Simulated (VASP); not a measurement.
**Cd: single point with r2SCAN**

The system is Cd.

```
Cd
1.0
     3.02102    0.00000    0.00000
    -1.51051    2.61628    0.00000
     0.00000    0.00000    5.72746
Cd
2
Direct
  0.33333 0.66667 0.25000
  0.66667 0.33333 0.75000
```

This cell differs from its parent crystal: biaxial strain in the a-b plane: +2.0 %.

```yaml
Program: VASP 6.6.1
Task: single point
Functional: r2SCAN
Potentials_or_basis: VASP PAW PBE potentials, release 64 (Cd)
Cutoff: 520 eV
k_mesh: 24 × 24 × 10
Occupations: gaussian, width 0.1 eV
Spin: no spin polarisation
```

```json
{
 "Pressure": "-1.7 GPa",
 "Band gap on the k mesh": "zero (bands 12 and 13 overlap by 4.31 eV)"
}
```

Stress tensor (GPa, compression positive):
```
-2.23  0.00  0.00
 0.00 -2.23  0.00
 0.00  0.00 -0.54
```

Levels at points of the mesh, in eV from the Fermi level:
```
           k point  band 9  band 10  band 11  band 12  band 13  band 14  band 15  band 16
(0.00, 0.00, 0.00)   -8.90    -8.90    -8.90    -3.29    -2.90    10.55    14.83    14.98
(0.50, 0.00, 0.00)   -8.62    -8.60    -2.31    -1.88     1.93     3.08     3.17     5.38
(0.00, 0.00, 0.50)   -9.00    -9.00    -7.42    -7.42     3.65     3.65    15.23    15.23
(0.50, 0.00, 0.50)   -8.61    -8.61    -1.52    -1.52     0.06     0.06     8.23     8.23
```

Wall time 15 min on 1 thread of Intel Xeon 8259CL (shared host), peak memory 0.37 GiB.

Caveat: the cell differs from its parent crystal (biaxial strain in the a-b plane: +2.0 %); the PAW data sets were made with another functional, which shifts forces and pressure a little.
